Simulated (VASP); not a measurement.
# GeSe5 (P6/mmm) in VASP: a series of runs

GeSe5 is run at these levels: PBE; tasks: single point.

Everything below comes from runs of VASP 6.6.1. Logs are shortened: lines on timing, memory, paths and dates and some standing lists are left out, and cuts for length are marked.

**1. The cell of the first run**

It takes space group P6/mmm (No. 191, hexagonal). Conventional cell: a = 5.821 Å, b = 5.821 Å, c = 4.679 Å, α = 90.00°, β = 90.00°, γ = 120.00°. Within 4.4 Å of Ge (site symmetry 6/mmm) lie 18 Se at 3.36 to 3.73 Å. Se (site symmetry mmm) has 8 Se at 2.88 to 2.91 Å and 4 Ge at 3.73 Å within 3.8 Å. Within 3.8 Å of Se (site symmetry -6m2) lie 9 Se at 2.88 to 3.36 Å and 3 Ge at 3.36 Å.

The cell was generated, and may not be a known phase.

**2. Single point, PBE**

Input file INCAR:

```
SYSTEM = GeSe5
PREC     = Accurate       ! precision mode
ENCUT    = 500            ! plane-wave cutoff, eV
EDIFF    = 1E-6           ! SCF threshold, eV
ISMEAR   = 0              ! smearing method
SIGMA    = 0.2            ! smearing width, eV
LREAL    = .FALSE.        ! projectors in reciprocal space
LASPH    = .TRUE.         ! aspherical terms in the spheres
NELM     = 120            ! most SCF steps
ALGO     = Normal         ! electronic algorithm
ISIF     = 2              ! what is computed and relaxed
LWAVE    = .FALSE.        ! write WAVECAR
LCHARG   = .TRUE.         ! write CHGCAR
GGA      = PE             ! functional
LELF     = .TRUE.         ! ELF
LVHAR    = .TRUE.       
NBANDS   = 31             ! bands
GGA_COMPAT= .FALSE.
```

Input file KPOINTS:

```
Automatic mesh
0
G
  3 3 3
  0 0 0
```

Input file POSCAR:

```
GeSe5
1.0
    5.8213481966      0.0000000000      0.0000000000
   -2.9106740983      5.0414354226      0.0000000000
    0.0000000000      0.0000000000      4.6790743140
Ge Se
1 5
Direct
    0.0000000000      0.0000000000      0.0000000000
    0.5000000000      0.0000000000      0.5000000000
    0.5000000000      0.5000000000      0.5000000000
    0.0000000000      0.5000000000      0.5000000000
    0.3333333333      0.6666666667      0.0000000000
    0.6666666667      0.3333333333      0.0000000000
```

Potentials or basis: VASP PAW PBE potentials, release 64 (Ge_d, Se).

Command:

```sh
> cat potpaw_PBE.64/Ge_d/POTCAR potpaw_PBE.64/Se/POTCAR > POTCAR
> mpirun -np 1 vasp_std > vasp.out
```

OUTCAR:

```text
SYSTEM = GeSe5
   PREC = Accurate
   ENCUT = 500
   EDIFF = 1E-6
   ISMEAR = 0
   LREAL = .FALSE.
   LASPH = .TRUE.
   NELM = 120
   ISIF = 2
   GGA = PE

 ion  position               nearest neighbor table
   1  0.000  0.000  0.000-
   2  0.500  0.000  0.500-
   3  0.500  0.500  0.500-
   4  0.000  0.500  0.500-
   5  0.333  0.667  0.000-
   6  0.667  0.333  0.000-

  LATTYP: Found a hexagonal cell.
 ALAT       =     5.8213481966
 C/A-ratio  =     0.8037784644

  Lattice vectors:

 A1 = (   5.8213481966,   0.0000000000,   0.0000000000)
 A2 = (  -2.9106740983,   5.0414354226,   0.0000000000)
 A3 = (   0.0000000000,   0.0000000000,   4.6790743140)

Analysis of symmetry for initial positions (statically):
=====================================================================
 Subroutine PRICEL returns:
 Original cell was already a primitive cell.

 Routine SETGRP: Setting up the symmetry group for a
 hexagonal supercell.

 Subroutine GETGRP returns: Found 24 space group operations
 (whereof 24 operations were pure point group operations)
 out of a pool of 24 trial point group operations.

The static configuration has the point symmetry D_6h.

Analysis of symmetry for dynamics (positions and initial velocities):
=====================================================================
 Subroutine PRICEL returns:
 Original cell was already a primitive cell.

 Routine SETGRP: Setting up the symmetry group for a
 hexagonal supercell.

 Subroutine GETGRP returns: Found 24 space group operations
 (whereof 24 operations were pure point group operations)
 out of a pool of 24 trial point group operations.

The dynamic configuration has the point symmetry D_6h.

 Subroutine INISYM returns: Found 24 space group operations
 (whereof 24 operations are pure point group operations),
 and found     1 'primitive' translations

----------------------------------------------------------------------------------------

                                     Primitive cell

  volume of cell :     137.3212

  direct lattice vectors                    reciprocal lattice vectors
     5.821348197  0.000000000  0.000000000     0.171781513  0.099178103  0.000000000
    -2.910674098  5.041435423  0.000000000     0.000000000  0.198356205  0.000000000
     0.000000000  0.000000000  4.679074314     0.000000000  0.000000000  0.213717486

  length of vectors
     5.821348197  5.821348197  4.679074314     0.198356205  0.198356205  0.213717486

  position of ions in fractional coordinates (direct lattice)
     0.000000000  0.000000000  0.000000000
     0.500000000  0.000000000  0.500000000
     0.500000000  0.500000000  0.500000000
     0.000000000  0.500000000  0.500000000
     0.333333333  0.666666667  0.000000000
     0.666666667  0.333333333  0.000000000

  ion indices of the primitive-cell ions
   primitive index   ion index
                 1           1
                 2           2
                 3           3
                 4           4
                 5           5
                 6           6

----------------------------------------------------------------------------------------

 KPOINTS: Automatic mesh

Automatic generation of k-mesh.
 Grid dimensions read from file:
 generate k-points for:    3    3    3

 Generating k-lattice:

  Cartesian coordinates                     Fractional coordinates (reciprocal lattice)
     0.057260504  0.033059368  0.000000000     0.333333333  0.000000000  0.000000000
     0.000000000  0.066118735  0.000000000     0.000000000  0.333333333  0.000000000
     0.000000000  0.000000000  0.071239162     0.000000000  0.000000000  0.333333333

  Length of vectors
     0.066118735  0.066118735  0.071239162

  Shift w.r.t. Gamma in fractional coordinates (k-lattice)
     0.000000000  0.000000000  0.000000000

 Subroutine IBZKPT returns following result:
 ===========================================

 Found      6 irreducible k-points:

 Following reciprocal coordinates:
            Coordinates               Weight
  0.000000  0.000000  0.000000      1.000000
  0.333333  0.000000  0.000000      6.000000
  0.333333  0.333333  0.000000      2.000000
  0.000000  0.000000  0.333333      2.000000
  0.333333  0.000000  0.333333     12.000000
  0.333333  0.333333  0.333333      4.000000
   k-points           NKPTS =      6   k-points in BZ     NKDIM =      6   number of bands    NBANDS=     31
   number of dos      NEDOS =    301   number of ions     NIONS =      6
   total plane-waves  NPLWV =  63504
   dimension x,y,z NGX =    42 NGY =   42 NGZ =   36
   dimension x,y,z NGXF=    84 NGYF=   84 NGZF=   72
   ions per type =               1   5
   NGX,Y,Z   is equivalent  to a cutoff of  11.99, 11.99, 12.79 a.u.
   NGXF,Y,Z  is equivalent  to a cutoff of  23.99, 23.99, 25.58 a.u.
 SYSTEM =  GeSe5
   PREC   = accura    normal or accurate (medium, high low for compatibility)
   ISTART =      0    job   : 0-new  1-cont  2-samecut
   ICHARG =      2    charge: 1-file 2-atom 10-const
   ISPIN  =      1    spin polarized calculation?
   LNONCOLLINEAR =      F non collinear calculations
   LSORBIT =      F    spin-orbit coupling
   LASPH  =      T    aspherical Exc in radial PAW
   ENCUT  =  500.0 eV  36.75 Ry    6.06 a.u.  10.61 10.61  8.53*2*pi/ulx,y,z
   NELM   =    120;   NELMIN=  2; NELMDL= -5     # of ELM steps
   EDIFF  = 0.1E-05   stopping-criterion for ELM
   LREAL  =      F    real-space projection
   EDIFFG = 0.1E-04   stopping-criterion for IOM
   NSW    =      0    number of steps for IOM
   IBRION =     -1    ionic relax: 0-MD 1-quasi-New 2-CG
   NFREE  =      0    steps in history (QN), initial steepest desc. (CG)
   ISIF   =      2    stress and relaxation
   ISYM   =      2    0-nonsym 1-usesym 2-fastsym
   POTIM  = 0.5000    time-step for ionic-motion
   TEBEG  =    0.0;   TEEND  =   0.0 temperature during run
   PSTRESS=    0.0 pullay stress
   NELECT =      44.0000    total number of electrons
   NUPDOWN=      -1.0000    fix difference up-down
   EMIN   =  10.00;   EMAX   =-10.00  energy-range for DOS
   EFERMI =   0.00;   METHOD = LEGACY
   ISMEAR =     0;   SIGMA  =   0.20  broadening in eV -4-tet -1-fermi 0-gaus
   EFERMI_NEDOS =   21; number of points for ismear=-14 and -15
   IALGO  =     38    algorithm
   IMIX   =      4    mixing-type and parameters
     AMIX     =   0.40;   BMIX     =  1.00
     AMIX_MAG =   1.60;   BMIX_MAG =  1.00
  volume/ion in A,a.u.               =      22.89       154.45
  Fermi-wavevector in a.u.,A,eV,Ry     =   1.120245  2.116957 17.074626  1.254950
  Thomas-Fermi vector in A             =   2.256890
   LORBIT       =      0    0 simple, 1 ext, 2 COOP (PROOUT), +10 PAW based schemes
   GGA     = PE    functional components
   LHFCALC =     F    Hartree Fock is set to
   AEXX    =    0.0000 exact exchange contribution
   IVDW    =     0    specifies the selected vdW correction
   LEPSILON=     F    determine dielectric tensor
   LRPA    =     F    only Hartree local field effects (RPA)
 non-spin polarized calculation
 Gauss-broadening in eV      SIGMA  =   0.20
  energy-cutoff  :      500.00
  volume of cell :      137.32
 maximum number of plane-waves:      3491
 NGX is ok and might be reduce to    42

 number of electron      44.0000009 magnetization

 Free energy of the ion-electron system (eV)
  ---------------------------------------------------
  ext. energy  EPLUGINS =         0.00000000
  ---------------------------------------------------
  free energy    TOTEN  =       -18.35547488 eV

  energy without entropy =      -18.31687410  energy(sigma->0) =      -18.33617449

 E-fermi :   4.7582     XC(G=0):  -9.9730

 val. band max:        4.3691722256   @ k =   0.3333   0.0000   0.0000
 cond. band min:       4.9243827102   @ k =   0.3333   0.0000   0.0000
 fundamental gap:      0.5552104846
 Fermi energy:         4.7581796422

 k-point     1 :       0.0000    0.0000    0.0000
  band No.  band energies     occupation
      1     -21.3176      2.00000
      2     -21.3151      2.00000
      3     -21.3151      2.00000
      4     -21.3089      2.00000
      5     -21.3089      2.00000
      6     -11.3399      2.00000
[... 23 lines left out ...]
     30       9.0777      0.00000
     31      10.1156      0.00000

 k-point     2 :       0.3333    0.0000    0.0000
  band No.  band energies     occupation
      1     -21.3175      2.00000
      2     -21.3151      2.00000
      3     -21.3151      2.00000
      4     -21.3089      2.00000
      5     -21.3088      2.00000
      6     -10.9417      2.00000
[... 23 lines left out ...]
     30      10.5908      0.00000
     31      11.2086      0.00000

 k-point     3 :       0.3333    0.3333    0.0000
  band No.  band energies     occupation
      1     -21.3175      2.00000
      2     -21.3151      2.00000
      3     -21.3151      2.00000
      4     -21.3089      2.00000
      5     -21.3088      2.00000
      6     -10.3058      2.00000
[... 23 lines left out ...]
     30      11.3402      0.00000
     31      12.0747      0.00000

 k-point     4 :       0.0000    0.0000    0.3333
  band No.  band energies     occupation
      1     -21.3172      2.00000
      2     -21.3152      2.00000
      3     -21.3152      2.00000
      4     -21.3089      2.00000
      5     -21.3089      2.00000
      6     -10.7321      2.00000
[... 23 lines left out ...]
     30      11.3385      0.00000
     31      12.4416      0.00000

 k-point     5 :       0.3333    0.0000    0.3333
  band No.  band energies     occupation
      1     -21.3171      2.00000
      2     -21.3152      2.00000
      3     -21.3152      2.00000
      4     -21.3089      2.00000
      5     -21.3088      2.00000
      6     -10.3383      2.00000
[... 23 lines left out ...]
     30      10.9337      0.00000
     31      12.2646      0.00000

 k-point     6 :       0.3333    0.3333    0.3333
  band No.  band energies     occupation
      1     -21.3171      2.00000
      2     -21.3152      2.00000
      3     -21.3152      2.00000
      4     -21.3088      2.00000
      5     -21.3088      2.00000
      6      -9.7163      2.00000
[... 23 lines left out ...]
     30      11.1833      0.00000
     31      11.1870      0.00000

------------------------ aborting loop because EDIFF is reached ----------------------------------------

  FORCE on cell =-STRESS in cart. coord.  units (eV):
  Direction    XX          YY          ZZ          XY          YZ          ZX
  --------------------------------------------------------------------------------------
  -------------------------------------------------------------------------------------
  Total        0.1292703      0.1292703     -0.6221095      0.0000000      0.0000000      0.0000000
  in kB        1.5082436      1.5082436     -7.2583800      0.0000000      0.0000000      0.0000000
  external PRESSURE =      -1.4139642 kB  Pullay stress =       0.0000000 kB

 VOLUME and BASIS-vectors are now :
 -----------------------------------------------------------------------------
  energy-cutoff  :      500.00
  volume of cell :      137.32
      direct lattice vectors                 reciprocal lattice vectors
     5.821348197  0.000000000  0.000000000     0.171781513  0.099178103  0.000000000
    -2.910674098  5.041435423  0.000000000     0.000000000  0.198356205  0.000000000
     0.000000000  0.000000000  4.679074314     0.000000000  0.000000000  0.213717486

 POSITION                                       TOTAL-FORCE (eV/Angst)
 -----------------------------------------------------------------------------------
      0.00000      0.00000      0.00000        -0.000000      0.000000      0.000000
      2.91067      0.00000      2.33954        -0.000000      0.000000      0.000000
      1.45534      2.52072      2.33954        -0.000000      0.000000      0.000000
     -1.45534      2.52072      2.33954        -0.000000      0.000000      0.000000
     -0.00000      3.36096      0.00000        -0.000000      0.000000      0.000000
      2.91067      1.68048      0.00000         0.000000     -0.000000      0.000000
 -----------------------------------------------------------------------------------
    total drift:                               -0.000000     -0.000000      0.000000

  FREE ENERGIE OF THE ION-ELECTRON SYSTEM (eV)
  ---------------------------------------------------
  free  energy   TOTEN  =       -18.3554748781 eV

  energy  without entropy=      -18.3168740984  energy(sigma->0) =      -18.33617449
```

Run time: 50 s. Hardware: 1 thread of Intel Xeon 8481C, shared host; peak memory 0.24 GiB.

Results:

* Free energy: -18.3555 eV
* Pressure: -0.1 GPa
* Band gap on the k mesh: zero (bands 22 and 23 overlap by 1.91 eV)

Stress tensor (GPa, compression positive):
```
 0.15  0.00  0.00
 0.00  0.15  0.00
 0.00  0.00 -0.73
```

Levels at points of the mesh, in eV from the Fermi level:
```
           k point  band 20  band 21  band 22  band 23  band 24  band 25
(0.00, 0.00, 0.00)    -2.07    -0.94    -0.94     0.73     0.92     0.92
```

Caveat: the k points lie up to 0.45 Å⁻¹ apart, too coarse for converged energies and pressures of a metal.

**3. Single point, PBE**

This run uses another cell than the first one, of 22.39 Å³/atom.

Input file INCAR:

```
PREC = Accurate
ENCUT = 500
EDIFF = 1E-6
ISMEAR = 0
SIGMA = 0.2
LREAL = False
LASPH = True
NELM = 120
ALGO = Normal
ISIF = 2
LWAVE = False
LCHARG = False
GGA = PE
NBANDS = 31
GGA_COMPAT = False
```

Input file KPOINTS:

```
Automatic mesh
0
Gamma
  4 4 2
```

Input file POSCAR:

```
GeSe5
1.0
    5.1330989661      0.0000000030      0.0000000000
   -2.5665494856      4.4453941033      0.0000000000
    0.0000000000      0.0000000000      5.8866557456
Ge Se
1 5
Direct
    0.0000000000      0.0000000000      0.0000000000
    0.3333333333      0.6666666667      0.5000000000
    0.6666666667      0.3333333333      0.5000000000
    0.0000000000      0.0000000000      0.5000000000
    0.3333333333      0.6666666667      0.0000000000
    0.6666666667      0.3333333333      0.0000000000
```

Potentials or basis: VASP PAW PBE potentials, release 64 (Ge_d, Se).

Command:

```sh
> cat potpaw_PBE.64/Ge_d/POTCAR potpaw_PBE.64/Se/POTCAR > POTCAR
> mpirun -np 1 vasp_std > vasp.out
```

Run time: 50 s. Hardware: 1 thread of Intel Xeon 8481C, shared host; peak memory 0.26 GiB.

The run converged. Its results:

- Free energy: -20.2079 eV
- Pressure: -0.2 GPa
- Band gap on the k mesh: zero (bands 22 and 23 overlap by 0.84 eV)

Stress tensor (GPa, compression positive):
```
-0.21  0.00  0.00
 0.00 -0.21  0.00
 0.00  0.00 -0.30
```

Levels at points of the mesh, in eV from the Fermi level:
```csv
k point,band 18,band 19,band 20,band 21,band 22,band 23,band 24,band 25,band 26,band 27
"(0.00, 0.00, 0.00)",-3.12,-3.10,-2.60,-2.15,-2.15,1.29,2.93,2.93,3.24,5.31
"(0.50, 0.00, 0.00)",-2.61,-0.63,-0.53,-0.18,0.08,0.61,1.23,2.02,2.51,3.21
"(0.00, 0.00, 0.50)",-3.37,-2.95,-2.62,-2.62,-0.56,-0.26,-0.19,1.94,3.00,3.00
"(0.50, 0.00, 0.50)",-1.96,-1.35,-1.25,-0.88,-0.36,0.17,0.19,0.64,0.73,1.00
```

Caveat: the k points lie up to 0.53 Å⁻¹ apart, too coarse for converged energies and pressures of a metal.

**4. Single point, PBE**

This run uses another cell than the first one, of 36.09 Å³/atom.

Input file INCAR:

```
  PREC = Accurate
  ENCUT = 500
  EDIFF = 1E-6
  ISMEAR = 0
  SIGMA = 0.2
  LREAL = F
  LASPH = T
  NELM = 120
  ALGO = Normal
  ISIF = 2
  LWAVE = F
  LCHARG = F
  GGA = PE
  NBANDS = 31
  GGA_COMPAT = F
```

Input file KPOINTS:

```
regular mesh
0
Gamma
  4 4 2
```

Input file POSCAR:

```
GeSe5
1.0
    5.4215673544      0.0000000029      0.0000000000
   -2.7107836797      4.6952150558      0.0000000000
    0.0000000000      0.0000000000      8.5055248947
Ge Se
1 5
Direct
    0.0000000000      0.0000000000      0.5000000000
    0.3333333333      0.6666666667      0.0000000000
    0.6666666667      0.3333333333      0.0000000000
    0.5000000000      0.0000000000      0.5000000000
    0.0000000000      0.5000000000      0.5000000000
    0.5000000000      0.5000000000      0.5000000000
```

Command:

```sh
> cat potpaw_PBE.64/Ge_d/POTCAR potpaw_PBE.64/Se/POTCAR > POTCAR
> mpirun -np 1 vasp_std > vasp.out
```

It took 42 s on 1 thread of Intel Xeon 8481C, shared host; peak memory 0.32 GiB.

It converged, with:

| Quantity | Value |
| --- | --- |
| Free energy | -17.6013 eV |
| Pressure | 0.0 GPa |
| Band gap on the k mesh | zero (bands 22 and 23 overlap by 0.77 eV) |

Stress tensor (GPa, compression positive):
```
-0.05  0.00  0.00
 0.00 -0.05  0.00
 0.00  0.00  0.10
```

Levels at points of the mesh, in eV from the Fermi level:
```
           k point  band 20  band 21  band 22  band 23  band 24  band 25
(0.00, 0.00, 0.00)    -0.52     0.24     0.40     0.40     1.56     1.87
(0.50, 0.00, 0.00)    -0.84    -0.72    -0.37    -0.35     0.28     0.79
(0.00, 0.00, 0.50)    -0.49     0.27     0.39     0.39     1.55     1.87
(0.50, 0.00, 0.50)    -1.06    -0.68    -0.47    -0.37     0.29     0.78
```

Caveat: the k points lie up to 0.37 Å⁻¹ apart, too coarse for converged energies and pressures of a metal; this functional lacks dispersion, which binds layers or chains, so the pressure and a relaxed spacing across them are unreliable.

[end of part 1 of 2]

The gap in the log of VASP goes by the Fermi energy; the results here count the filled bands.